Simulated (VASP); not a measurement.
# AgPt3 (Pm-3m) in VASP: a series of runs, part 2 of 3

VASP 6.6.1.

## Step 3: Single point, LDA

This run uses another cell than the first one, of 27.78 Å³/atom.

Contents of INCAR:

```
PREC = Accurate
ENCUT = 500
EDIFF = 1E-6
ISMEAR = 1
SIGMA = 0.1
LREAL = F
LASPH = T
NELM = 120
ALGO = Normal
ISIF = 2
LWAVE = F
LCHARG = F
NBANDS = 28
GGA_COMPAT = F
```

Contents of KPOINTS:

```
Automatic mesh
0
Gamma
  4 4 4
```

Contents of POSCAR:

```
AgPt3
1.0
    4.8078941401      0.0000000000      0.0000000000
    0.0000000000      4.8078941401      0.0000000000
    0.0000000000      0.0000000000      4.8078941401
Ag Pt
1 3
Direct
    0.0000000000      0.0000000000      0.0000000000
    0.5000000000      0.0000000000      0.0000000000
    0.0000000000      0.0000000000      0.5000000000
    0.0000000000      0.5000000000      0.0000000000
```

Potentials or basis: VASP PAW LDA potentials, release 64 (Ag, Pt).

Started as:

```sh
$ cat potpaw_LDA.64/Ag/POTCAR potpaw_LDA.64/Pt/POTCAR > POTCAR
$ mpirun -np 1 vasp_std > vasp.out
```

OUTCAR:

```text
PREC = Accurate
   ENCUT = 500
   EDIFF = 1E-6
   ISMEAR = 1
   LREAL = F
   LASPH = T
   NELM = 120
   ISIF = 2

 ion  position               nearest neighbor table
   1  0.000  0.000  0.000-   2 2.40   3 2.40   4 2.40   3 2.40   4 2.40   2 2.40
   2  0.500  0.000  0.000-   1 2.40   1 2.40   4 3.40   3 3.40   4 3.40   3 3.40   3 3.40   4 3.40
                             3 3.40   4 3.40
   3  0.000  0.000  0.500-   1 2.40   1 2.40   4 3.40   2 3.40   2 3.40   4 3.40   4 3.40   4 3.40
                             2 3.40   2 3.40
   4  0.000  0.500  0.000-   1 2.40   1 2.40   3 3.40   3 3.40   2 3.40   2 3.40   3 3.40   3 3.40
                             2 3.40   2 3.40

  LATTYP: Found a simple cubic cell.
 ALAT       =     4.8078941401

  Lattice vectors:

 A1 = (   4.8078941401,   0.0000000000,   0.0000000000)
 A2 = (   0.0000000000,   4.8078941401,   0.0000000000)
 A3 = (   0.0000000000,   0.0000000000,   4.8078941401)

Analysis of symmetry for initial positions (statically):
=====================================================================
 Subroutine PRICEL returns:
 Original cell was already a primitive cell.

 Routine SETGRP: Setting up the symmetry group for a
 simple cubic supercell.

 Subroutine GETGRP returns: Found 48 space group operations
 (whereof 48 operations were pure point group operations)
 out of a pool of 48 trial point group operations.

The static configuration has the point symmetry O_h .

Analysis of symmetry for dynamics (positions and initial velocities):
=====================================================================
 Subroutine PRICEL returns:
 Original cell was already a primitive cell.

 Routine SETGRP: Setting up the symmetry group for a
 simple cubic supercell.

 Subroutine GETGRP returns: Found 48 space group operations
 (whereof 48 operations were pure point group operations)
 out of a pool of 48 trial point group operations.

The dynamic configuration has the point symmetry O_h .

 Subroutine INISYM returns: Found 48 space group operations
 (whereof 48 operations are pure point group operations),
 and found     1 'primitive' translations

----------------------------------------------------------------------------------------

                                     Primitive cell

  volume of cell :     111.1385

  direct lattice vectors                    reciprocal lattice vectors
     4.807894140  0.000000000  0.000000000     0.207991268  0.000000000  0.000000000
     0.000000000  4.807894140  0.000000000     0.000000000  0.207991268  0.000000000
     0.000000000  0.000000000  4.807894140     0.000000000  0.000000000  0.207991268

  length of vectors
     4.807894140  4.807894140  4.807894140     0.207991268  0.207991268  0.207991268

  position of ions in fractional coordinates (direct lattice)
     0.000000000  0.000000000  0.000000000
     0.500000000  0.000000000  0.000000000
     0.000000000  0.000000000  0.500000000
     0.000000000  0.500000000  0.000000000

  ion indices of the primitive-cell ions
   primitive index   ion index
                 1           1
                 2           2
                 3           3
                 4           4

[... 26 lines left out ...]
 Following reciprocal coordinates:
            Coordinates               Weight
  0.000000  0.000000  0.000000      1.000000
  0.250000  0.000000  0.000000      6.000000
  0.500000  0.000000  0.000000      3.000000
  0.250000  0.250000  0.000000     12.000000
  0.500000  0.250000  0.000000     12.000000
  0.500000  0.500000  0.000000      3.000000
  0.250000  0.250000  0.250000      8.000000
  0.500000  0.250000  0.250000     12.000000
  0.500000  0.500000  0.250000      6.000000
  0.500000  0.500000  0.500000      1.000000
   k-points           NKPTS =     10   k-points in BZ     NKDIM =     10   number of bands    NBANDS=     28
   number of dos      NEDOS =    301   number of ions     NIONS =      4
   total plane-waves  NPLWV =  46656
   dimension x,y,z NGX =    36 NGY =   36 NGZ =   36
   dimension x,y,z NGXF=    72 NGYF=   72 NGZF=   72
   ions per type =               1   3
   NGX,Y,Z   is equivalent  to a cutoff of  12.45, 12.45, 12.45 a.u.
   NGXF,Y,Z  is equivalent  to a cutoff of  24.90, 24.90, 24.90 a.u.
 SYSTEM =  unknown system
   PREC   = accura    normal or accurate (medium, high low for compatibility)
   ISTART =      0    job   : 0-new  1-cont  2-samecut
   ICHARG =      2    charge: 1-file 2-atom 10-const
   ISPIN  =      1    spin polarized calculation?
   LNONCOLLINEAR =      F non collinear calculations
   LSORBIT =      F    spin-orbit coupling
   LASPH  =      T    aspherical Exc in radial PAW
   ENCUT  =  500.0 eV  36.75 Ry    6.06 a.u.   8.77  8.77  8.77*2*pi/ulx,y,z
   NELM   =    120;   NELMIN=  2; NELMDL= -5     # of ELM steps
   EDIFF  = 0.1E-05   stopping-criterion for ELM
   LREAL  =      F    real-space projection
   EDIFFG = 0.1E-04   stopping-criterion for IOM
   NSW    =      0    number of steps for IOM
   IBRION =     -1    ionic relax: 0-MD 1-quasi-New 2-CG
   NFREE  =      0    steps in history (QN), initial steepest desc. (CG)
   ISIF   =      2    stress and relaxation
   ISYM   =      2    0-nonsym 1-usesym 2-fastsym
   POTIM  = 0.5000    time-step for ionic-motion
   TEBEG  =    0.0;   TEEND  =   0.0 temperature during run
   PSTRESS=    0.0 pullay stress
   NELECT =      41.0000    total number of electrons
   NUPDOWN=      -1.0000    fix difference up-down
   EMIN   =  10.00;   EMAX   =-10.00  energy-range for DOS
   EFERMI =   0.00;   METHOD = LEGACY
   ISMEAR =     1;   SIGMA  =   0.10  broadening in eV -4-tet -1-fermi 0-gaus
   EFERMI_NEDOS =   21; number of points for ismear=-14 and -15
   IALGO  =     38    algorithm
   IMIX   =      4    mixing-type and parameters
     AMIX     =   0.40;   BMIX     =  1.00
     AMIX_MAG =   1.60;   BMIX_MAG =  1.00
  volume/ion in A,a.u.               =      27.78       187.50
  Fermi-wavevector in a.u.,A,eV,Ry     =   1.174126  2.218776 18.756596  1.378571
  Thomas-Fermi vector in A             =   2.310528
   LORBIT       =      0    0 simple, 1 ext, 2 COOP (PROOUT), +10 PAW based schemes
   GGA     = CA    functional components
   LHFCALC =     F    Hartree Fock is set to
   AEXX    =    0.0000 exact exchange contribution
   IVDW    =     0    specifies the selected vdW correction
   LEPSILON=     F    determine dielectric tensor
   LRPA    =     F    only Hartree local field effects (RPA)
 non-spin polarized calculation
 Methfessel and Paxton  Order N= 1 SIGMA  =   0.10
  energy-cutoff  :      500.00
  volume of cell :      111.14
 maximum number of plane-waves:      2872
 NGX is ok and might be reduce to    36

 number of electron      40.9999997 magnetization

 Free energy of the ion-electron system (eV)
  ---------------------------------------------------
  ext. energy  EPLUGINS =         0.00000000
  ---------------------------------------------------
  free energy    TOTEN  =       -16.43016993 eV

  energy without entropy =      -16.42714635  energy(sigma->0) =      -16.42916207

 E-fermi :   2.3882     XC(G=0):  -9.7069

 val. band max:        2.3661463711   @ k =   0.2500   0.2500   0.2500
 cond. band min:       2.4092635915   @ k =   0.5000   0.2500   0.0000
 fundamental gap:      0.0431172204
 Fermi energy:         2.3882367321

 k-point     1 :       0.0000    0.0000    0.0000
  band No.  band energies     occupation
      1      -4.4965      2.00000
      2      -4.4965      2.00000
      3      -4.1647      2.00000
      4      -3.4700      2.00000
      5      -3.4700      2.00000
      6      -3.4700      2.00000
[... 299 lines left out ...]
     27       5.6845      0.00000
     28      10.3087      0.00000

------------------------ aborting loop because EDIFF is reached ----------------------------------------

  FORCE on cell =-STRESS in cart. coord.  units (eV):
  Direction    XX          YY          ZZ          XY          YZ          ZX
  --------------------------------------------------------------------------------------
  -------------------------------------------------------------------------------------
  Total        0.6096839      0.6096839      0.6096839     -0.0000000     -0.0000000      0.0000000
  in kB        8.7892258      8.7892258      8.7892258     -0.0000000     -0.0000000      0.0000000
  external PRESSURE =       8.7892258 kB  Pullay stress =       0.0000000 kB

 VOLUME and BASIS-vectors are now :
 -----------------------------------------------------------------------------
  energy-cutoff  :      500.00
  volume of cell :      111.14
      direct lattice vectors                 reciprocal lattice vectors
     4.807894140  0.000000000  0.000000000     0.207991268  0.000000000  0.000000000
     0.000000000  4.807894140  0.000000000     0.000000000  0.207991268  0.000000000
     0.000000000  0.000000000  4.807894140     0.000000000  0.000000000  0.207991268

 POSITION                                       TOTAL-FORCE (eV/Angst)
 -----------------------------------------------------------------------------------
      0.00000      0.00000      0.00000         0.000000      0.000000      0.000000
      2.40395      0.00000      0.00000         0.000000      0.000000      0.000000
      0.00000      0.00000      2.40395         0.000000      0.000000      0.000000
      0.00000      2.40395      0.00000         0.000000      0.000000      0.000000
 -----------------------------------------------------------------------------------
    total drift:                                0.000000      0.000000     -0.000000

  FREE ENERGIE OF THE ION-ELECTRON SYSTEM (eV)
  ---------------------------------------------------
  free  energy   TOTEN  =       -16.4301699307 eV

  energy  without entropy=      -16.4271463527  energy(sigma->0) =      -16.42916207
```

OSZICAR:

```text
N       E                     dE             d eps       ncg     rms          rms(c)
DAV:   1     0.226580338730E+03    0.22658E+03   -0.18591E+04   560   0.125E+03
DAV:   2    -0.912433935261E+01   -0.23570E+03   -0.22375E+03   652   0.271E+02
DAV:   3    -0.176496992228E+02   -0.85254E+01   -0.82944E+01   624   0.481E+01
DAV:   4    -0.177548619066E+02   -0.10516E+00   -0.10508E+00   616   0.563E+00
DAV:   5    -0.177570664984E+02   -0.22046E-02   -0.22046E-02   588   0.860E-01    0.171E+01
DAV:   6    -0.166470740413E+02    0.11100E+01   -0.76156E+00   592   0.248E+01    0.138E+01
DAV:   7    -0.164711993258E+02    0.17587E+00   -0.10491E+00   572   0.111E+01    0.627E+00
DAV:   8    -0.164333275089E+02    0.37872E-01   -0.54463E-02   596   0.248E+00    0.219E+00
DAV:   9    -0.164301966477E+02    0.31309E-02   -0.27373E-03   600   0.311E-01    0.123E-01
DAV:  10    -0.164301722802E+02    0.24368E-04   -0.21863E-04   596   0.833E-02    0.508E-02
DAV:  11    -0.164301740834E+02   -0.18032E-05   -0.66630E-05   596   0.719E-02    0.226E-02
DAV:  12    -0.164301700683E+02    0.40151E-05   -0.13405E-05   600   0.419E-02    0.700E-03
DAV:  13    -0.164301699307E+02    0.13760E-06   -0.21504E-06   348   0.889E-03
   1 F= -.16430170E+02 E0= -.16429162E+02  d E =-.302358E-02
```

stdout:

```text
POSCAR found type information on POSCAR AgPt
 POSCAR found :  2 types and       4 ions
 scaLAPACK will be used
 LDA part: xc-table for (Slater(with rela. corr.)+CA(PZ))
 , standard interpolation
 POSCAR, INCAR and KPOINTS ok, starting setup
 FFT: planning ... GRIDC
 FFT: planning ... GRID_SOFT
 FFT: planning ... GRID
 WAVECAR not read
 entering main loop
```

Run time: 14 s. Hardware: 1 thread of Intel Xeon 8481C, shared host; peak memory 0.18 GiB.

What came out:

```yaml
Free_energy: -16.4302 eV
Pressure: 0.9 GPa
Band_gap_on_the_k_mesh: zero (an odd number of electrons rules out a gap without spin polarisation)
```

Caveat: spin-orbit coupling is left out, which moves the levels of the heavy elements.

## Step 4: Single point, LDA

This run uses another cell than the first one, of 28.07 Å³/atom.

Contents of INCAR:

```
SYSTEM = AgPt3
  ALGO = Normal
  EDIFF = 1E-6
  ENCUT = 500
  GGA = CA
  GGA_COMPAT = .False.
  ISIF = 2
  ISMEAR = 1
  LASPH = .True.
  LCHARG = .False.
  LREAL = .False.
  LWAVE = .False.
  NBANDS = 28
  NELM = 120
  PREC = Accurate
  SIGMA = 0.1
```

Contents of KPOINTS:

```
k-points
0
Gamma
  4 4 4
  0 0 0
```

Contents of POSCAR:

```
AgPt3
1.0
    4.8240281339      0.0000000000      0.0000000000
    0.0000000000      4.8240281339      0.0000000000
    0.0000000000      0.0000000000      4.8240281339
Ag Pt
1 3
Direct
    0.0000000000      0.0000000000      0.0000000000
    0.5000000000      0.0000000000      0.0000000000
    0.0000000000      0.0000000000      0.5000000000
    0.0000000000      0.5000000000      0.0000000000
```

Potentials or basis: VASP PAW LDA potentials, release 64 (Ag, Pt).

Started as:

```sh
$ cat potpaw_LDA.64/Ag/POTCAR potpaw_LDA.64/Pt/POTCAR > POTCAR
$ mpirun -np 1 vasp_std > vasp.out
```

OUTCAR:

```text
SYSTEM = AgPt3
   EDIFF = 1E-6
   ENCUT = 500
   GGA = CA
   ISIF = 2
   ISMEAR = 1
   LASPH = .True.
   LREAL = .False.
   NELM = 120
   PREC = Accurate

 ion  position               nearest neighbor table
   1  0.000  0.000  0.000-   2 2.41   3 2.41   4 2.41   3 2.41   4 2.41   2 2.41
   2  0.500  0.000  0.000-   1 2.41   1 2.41   4 3.41   3 3.41   4 3.41   3 3.41   3 3.41   4 3.41
                             3 3.41   4 3.41
   3  0.000  0.000  0.500-   1 2.41   1 2.41   4 3.41   2 3.41   2 3.41   4 3.41   4 3.41   4 3.41
[... 498 lines left out ...]
  --------------------------------------------------------------------------------------
  -------------------------------------------------------------------------------------
  Total        0.0269217      0.0269217      0.0269217      0.0000000      0.0000000      0.0000000
  in kB        0.3842228      0.3842228      0.3842228      0.0000000      0.0000000      0.0000000
  external PRESSURE =       0.3842228 kB  Pullay stress =       0.0000000 kB

 VOLUME and BASIS-vectors are now :
 -----------------------------------------------------------------------------
  energy-cutoff  :      500.00
  volume of cell :      112.26
      direct lattice vectors                 reciprocal lattice vectors
     4.824028134  0.000000000  0.000000000     0.207295640  0.000000000  0.000000000
     0.000000000  4.824028134  0.000000000     0.000000000  0.207295640  0.000000000
     0.000000000  0.000000000  4.824028134     0.000000000  0.000000000  0.207295640

 POSITION                                       TOTAL-FORCE (eV/Angst)
 -----------------------------------------------------------------------------------
      0.00000      0.00000      0.00000         0.000000      0.000000      0.000000
      2.41201      0.00000      0.00000         0.000000      0.000000      0.000000
      0.00000      0.00000      2.41201         0.000000      0.000000      0.000000
      0.00000      2.41201      0.00000         0.000000      0.000000      0.000000
 -----------------------------------------------------------------------------------
    total drift:                                0.000000      0.000000     -0.000000

  FREE ENERGIE OF THE ION-ELECTRON SYSTEM (eV)
  ---------------------------------------------------
  free  energy   TOTEN  =       -16.4336283464 eV

  energy  without entropy=      -16.4307835600  energy(sigma->0) =      -16.43268008
```

OSZICAR:

```text
N       E                     dE             d eps       ncg     rms          rms(c)
DAV:   1     0.227878610443E+03    0.22788E+03   -0.18590E+04   560   0.124E+03
DAV:   2    -0.880104115415E+01   -0.23668E+03   -0.22481E+03   628   0.271E+02
DAV:   3    -0.176340744878E+02   -0.88330E+01   -0.85772E+01   608   0.483E+01
DAV:   4    -0.177500896393E+02   -0.11602E+00   -0.11588E+00   612   0.593E+00
DAV:   5    -0.177525257595E+02   -0.24361E-02   -0.24360E-02   608   0.892E-01    0.166E+01
DAV:   6    -0.166446147842E+02    0.11079E+01   -0.76086E+00   592   0.247E+01    0.134E+01
DAV:   7    -0.164727959667E+02    0.17182E+00   -0.10331E+00   576   0.109E+01    0.615E+00
DAV:   8    -0.164368405243E+02    0.35955E-01   -0.52661E-02   584   0.238E+00    0.218E+00
DAV:   9    -0.164336581408E+02    0.31824E-02   -0.26277E-03   620   0.308E-01    0.119E-01
DAV:  10    -0.164336299402E+02    0.28201E-04   -0.21559E-04   600   0.971E-02    0.533E-02
DAV:  11    -0.164336322246E+02   -0.22844E-05   -0.62274E-05   580   0.576E-02    0.252E-02
DAV:  12    -0.164336284586E+02    0.37661E-05   -0.10181E-05   604   0.352E-02    0.755E-03
DAV:  13    -0.164336283464E+02    0.11215E-06   -0.13916E-06   332   0.734E-03
   1 F= -.16433628E+02 E0= -.16432680E+02  d E =-.284479E-02
```

Wall time 12 s (1 thread of Intel Xeon 8481C, shared host); peak memory 0.18 GiB.

What came out:

* Free energy: -16.4336 eV
* Pressure: 0.0 GPa
* Band gap on the k mesh: zero (an odd number of electrons rules out a gap without spin polarisation)

Levels at points of the mesh, in eV from the Fermi level:
| k point | band 19 | band 20 | band 21 | band 22 | band 23 | band 24 |
| --- | --- | --- | --- | --- | --- | --- |
| (0.00, 0.00, 0.00) | 0.16 | 0.81 | 0.81 | 2.38 | 2.38 | 2.38 |
| (0.50, 0.00, 0.00) | -0.36 | -0.36 | -0.19 | 0.74 | 4.27 | 4.27 |
| (0.50, 0.50, 0.00) | -0.44 | -0.27 | -0.25 | 0.67 | 0.67 | 2.99 |
| (0.50, 0.50, 0.50) | -0.08 | -0.08 | -0.08 | 1.60 | 1.60 | 1.60 |

Caveat: spin-orbit coupling is left out, which moves the levels of the heavy elements.

[end of part 2 of 3]

The gap in the log of VASP goes by the Fermi energy; the results here count the filled bands.